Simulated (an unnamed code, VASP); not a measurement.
# Two plane-wave programs on Si

```xyz
17
Lattice="0.0000 5.4300 5.4300 5.4300 0.0000 5.4300 5.4300 5.4300 0.0000" Properties=species:S:1:pos:R:3 pbc="T T T"
Si    0.0261   -0.0244   -0.0272
Si    1.3920    1.3564    1.3558
Si    2.7120    2.7190   -0.0050
Si    4.0752    4.0393    1.3545
Si    2.7106   -0.0051    2.7186
Si    4.0733    1.3570    4.0367
Si    5.4350    2.7194    2.7177
Si    6.7873    4.0722    4.0727
Si    0.0243    2.7385    2.7364
Si    1.3612    4.0745    4.0664
Si    2.6959    5.4102    2.7335
Si    4.0741    6.7888    4.1051
Si    2.6919    2.7396    5.4035
Si    4.0723    4.1061    6.7862
Si    5.4342    5.4267    5.4253
Si    6.7548    6.7893    6.7849
Si    9.5061    6.7894    6.7816
```

Alike in both runs: functional PBE; k mesh 2 × 2 × 2; occupations gaussian, width 0.02 eV; no spin polarisation.

The unnamed code relaxed the structure, and its values are those at the end. VASP's run is a single point on that final structure, the one shown.

```csv
,VASP,unnamed code
version,VASP 6.6.1,unnamed code
potentials or method,"VASP PAW PBE potentials, release 64 (Si)","scalar-relativistic, plane waves, PAW"
plane-wave cutoff (eV),520,420
valence electrons in the cell,68,68
```

```tsv
	VASP	unnamed code	unnamed code less VASP
rms of the force components (eV/Å)	0.010	0.010	+0.0002
```

The k mesh is coarse, so the values compare programs but aren't converged.

Cost of the runs:

- unnamed code: 20 s of wall time on 1 thread of an Arm Neoverse V1, started by `dft run input.yaml --threads 1 --pin off --max-ram 3072MiB --backend cpu --events-out ev --progress --plain --runs-dir out`.

Each run was timed once on a host shared with other jobs, which can slow it. The unnamed code's time covers its whole relaxation, of 4 steps. The unnamed code was a development build. These times show the scale of the cost.
